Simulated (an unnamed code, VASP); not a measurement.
## Mo in VASP and in the unnamed code

```xyz
7
Lattice="2.7150 0.0000 0.0000 -0.9050 2.5597 0.0000 0.0000 0.0000 25.3007" Properties=species:S:1:pos:R:3 pbc="T T T"
Mo    0.0000    0.0000    6.1122
Mo    0.9050    1.2799    8.2199
Mo    0.0000    0.0000   10.4363
Mo    0.9050    1.2799   12.6503
Mo    0.0000    0.0000   14.8643
Mo    0.9050    1.2799   17.0807
Mo    0.0000    0.0000   19.1884
```

Alike in both runs: functional PBEsol; k mesh 16 × 16 × 1; occupations methfessel-paxton of order 1, width 0.1 eV; no spin polarisation.

The unnamed code relaxed the structure, and its values are those at the end. VASP's run is a single point on that final structure, the one shown.

```csv
,VASP,unnamed code
version,VASP 6.6.1,unnamed code
potentials or method,"VASP PAW PBE potentials, release 64 (Mo_sv)","scalar-relativistic, plane waves, PAW"
plane-wave cutoff (eV),520,420
valence electrons in the cell,98,98
```

The unnamed code gave:

- gap on the k mesh at the Fermi level (eV): none
- rms of the force components (eV/Å): 0.000

Estimate VASP's values.

gap on the k mesh at the Fermi level (eV): none; rms of the force components (eV/Å): 0.010.

VASP's potentials were made for PBE, not for PBEsol. A gap of «none» marks a metal or a gap that the smearing closes. The functional is the same, so the differences come from potentials, cutoffs and numerics.

Run times:

|  | VASP | unnamed code |
| --- | --- | --- |
| wall time | not given | 28 s |
| run on | 1 core | 4 threads |
| processor | Intel Xeon 6975P-C (Granite Rapids) | Intel Xeon 6975P-C (Granite Rapids) |
| launch command | `mpirun -np 1 vasp_std > vasp.out` | `dft run input.yaml --threads 4 --pin off --max-ram 12288MiB --backend cpu --events-out ev --progress --plain --runs-dir out` |

Each run was timed once on a shared host, so it is rough. The unnamed code's time covers its whole relaxation, of 5 steps. The unnamed code was a development build. These times show the scale of the cost.
